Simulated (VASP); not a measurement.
Set up this calculation in VASP 6.6.1, as the native input.

```yaml
Task: single point
Functional: PBE
Potentials_or_basis: VASP PAW PBE potentials, release 64 (Ti_sv, Se)
Cutoff: 500 eV
k_mesh: 6 × 6 × 6
Occupations: gaussian, width 0.05 eV
Spin: collinear spin, ferromagnetic start
Starting_moments: "[2.0, 0.0] μB"
Hubbard_terms: Ti d U = 7.0 eV
Dipole_correction: no
Further_INCAR_settings: ALGO = Normal; EDIFF = 1e-06; NBANDS = 20
```

The structure of TiSe lies in POSCAR:

```
TiSe
1.0
    3.4034008100      0.0000000000      0.0000000000
    0.0000000000      3.4034008100      0.0000000000
    0.0000000000      0.0000000000      3.4034008100
Ti Se
1 1
Direct
    0.0000000000      0.0000000000      0.0000000000
    0.5000000000      0.5000000000      0.5000000000
```

These files were run (other wordings do the same):

INCAR

```
SYSTEM = TiSe
  PREC = Accurate
  ENCUT = 500
  EDIFF = 1E-6
  ISMEAR = 0
  SIGMA = 0.05
  LREAL = .False.
  LASPH = .True.
  NELM = 200
  ALGO = Normal
  ISIF = 2
  LWAVE = .False.
  LCHARG = .False.
  ISPIN = 2
  MAGMOM = 2 0
  LORBIT = 11
  LMAXMIX = 4
  LDAU = .True.
  LDAUTYPE = 2
  LDAUL = 2 -1
  LDAUU = 7 0
  LDAUJ = 0 0
  LDAUPRINT = 1
  GGA = PE
  NBANDS = 20
  GGA_COMPAT = .False.
```

KPOINTS

```
Automatic mesh
0
Gamma
  6 6 6
  0 0 0
```

Potentials or basis: VASP PAW PBE potentials, release 64 (Ti_sv, Se).

Launch:

```sh
$ cat potpaw_PBE.64/Ti_sv/POTCAR potpaw_PBE.64/Se/POTCAR > POTCAR
$ mpirun -np 1 vasp_std > vasp.out
```

Results of the run:

The pressure is 6.5 GPa and the band gap on the k mesh is 0.14 eV, direct. The net moment is 2.00 μB per cell, the site moments are Ti +1.72; Se -0.03 μB and the valence electrons inside the program's atomic spheres are Ti 10.07; Se 3.95.

It took 42 s on 1 thread of Intel(R) Xeon(R) Platinum 8488C (Sapphire Rapids), with other jobs on the host, peak memory 0.18 GiB.
